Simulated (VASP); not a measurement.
Runs of VASP 6.6.1 on CdSe. The structure is that of space group F-43m (No. 216), or close to it. The cells are those of the table. 

```csv
task,cell,k mesh,smearing,gap on the mesh (eV),pressure (GPa)
single point,"a = 4.382 Å, angles 60.0°, 2 atoms",8 × 8 × 8,gaussian 0.01 eV,0.49,0.2
relaxation of cell and atoms,"relaxed from a = 4.382 Å, angles 60.0°, 2 atoms",8 × 8 × 8,gaussian 0.02 eV,0.48,0.0
single point,"a = 4.278 Å, angles 60.0°, 2 atoms",6 × 6 × 6,gaussian 0.1 eV,(a),4.2
single point,"a = 4.382 Å, angles 60.0°, 2 atoms",8 × 8 × 8,gaussian 0.02 eV,0.49,0.2
```

Alike in all rows: level PBE; potentials or basis VASP PAW PBE potentials, release 64 (Cd, Se); no spin polarisation; cutoff (eV) 500.

Q: Fill in the values left out.

A: (a) 0.64.

Caveats: semilocal functionals underestimate gaps, and a narrow one can read as zero; the cell stands under pressure (at least some runs).

A k mesh can miss the band edges, and the runs leave out spin-orbit coupling on Cd, Se.

Wall time of the runs with 2 atoms in the input: PBE single point (3 runs), 8.1 to 16 s each; PBE cell relaxation, 27 s. They ran on one MPI rank of Intel Xeon (Emerald Rapids) or Intel Xeon 8481C. Each time covers all that its run computed. The hosts were shared, so the times are rough.
